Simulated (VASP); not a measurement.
Runs of VASP 6.6.1 on SrRe. The structure is that of space group Pm-3m (No. 221), or close to it. The cells are those of the table. 

| level | cell | k mesh | cutoff (eV) | gap on the mesh (eV) | pressure (GPa) |
| --- | --- | --- | --- | --- | --- |
| PBE | a = 3.649 Å, 2 atoms | 6 × 6 × 6 | 600 | none | -0.3 |
| r2SCAN | a = 3.639 Å, 2 atoms | 10 × 10 × 10 | 660 | none | (a) |
| PBE | a = 3.639 Å, 2 atoms | 6 × 6 × 6 | 600 | none | 0.2 |
| r2SCAN | a = 3.575 Å, 2 atoms | 10 × 10 × 10 | 660 | none | 3.2 |

Alike in all rows: task single point; potentials or basis VASP PAW PBE potentials, release 64 (Sr_sv, Re); no spin polarisation; smearing gaussian 0.05 eV.

**Question.** Estimate the missing entries.

**Answer.** (a) -0.5.

Caveats: spin-orbit coupling is left out, which moves the levels of the heavy elements; the PAW data sets were made with another functional, which shifts forces and pressure a little (at least some runs); the cell stands under pressure (at least some runs).

A k mesh can miss the band edges, and the runs leave out spin-orbit coupling on Re, Sr.

A gap of «none» marks levels without a gap at the run's occupations.

Wall time of the runs with 2 atoms in the input: PBE single point (2 runs), 15 to 24 s each; r2SCAN single point (2 runs), 3.3 min each. They ran on one MPI rank of Intel Xeon (Emerald Rapids) or Intel Xeon 8481C. Launch command: `mpirun -np 1 vasp_std > vasp.out`. This isn't a like-for-like benchmark. The hosts were shared, so the times are rough.
